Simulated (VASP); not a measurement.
Set up this calculation in VASP 6.6.1, as the native input.

```yaml
Task: single point
Functional: PBE
Potentials_or_basis: VASP PAW PBE potentials, release 64 (Mn_pv, O)
Cutoff: 520 eV
k_mesh: 21 × 21 × 21
Occupations: fermi-dirac, width 0.0612256 eV
Spin: no spin polarisation
Dipole_correction: no
Further_INCAR_settings: ALGO = Normal; EDIFF = 1e-06; NBANDS = 20
```

The structure of MnO2 (fluorite type) lies in POSCAR:

```
MnO2
1.0
    0.0000000000      2.3551999737      2.3551999737
    2.3551999737      0.0000000000      2.3551999737
    2.3551999737      2.3551999737      0.0000000000
Mn O
1 2
Direct
    0.0000000000      0.0000000000      0.0000000000
    0.2500000000      0.2500000000      0.2500000000
    0.7500000000      0.7500000000      0.7500000000
```

These files were run (other wordings do the same):

INCAR

```
SYSTEM = MnO2
  ALGO = Normal
  EDIFF = 1E-6
  ENCUT = 520
  GGA = PE
  ISIF = 2
  ISMEAR = -1
  LASPH = .TRUE.
  LCHARG = .FALSE.
  LREAL = .FALSE.
  LWAVE = .FALSE.
  NBANDS = 20
  NELM = 60
  PREC = Accurate
  SIGMA = 0.06122561905347299
```

KPOINTS

```
k-points
0
G
  21 21 21
  0 0 0
```

Potentials or basis: VASP PAW PBE potentials, release 64 (Mn_pv, O).

Command:

```sh
$ cat potpaw_PBE.64/Mn_pv/POTCAR potpaw_PBE.64/O/POTCAR > POTCAR
$ mpirun -np 1 vasp_std > vasp.out
```

Results of the run:

```
Pressure : -13.3 GPa
```

Caveat: an odd number of electrons without spin polarisation forces a metal; a magnetic or distorted state may lie lower; the run has no spin polarisation.

Run time: 2 min on 1 thread of AMD EPYC 9R45 96-Core Processor (Zen 5) (shared host), peak memory 0.23 GiB.
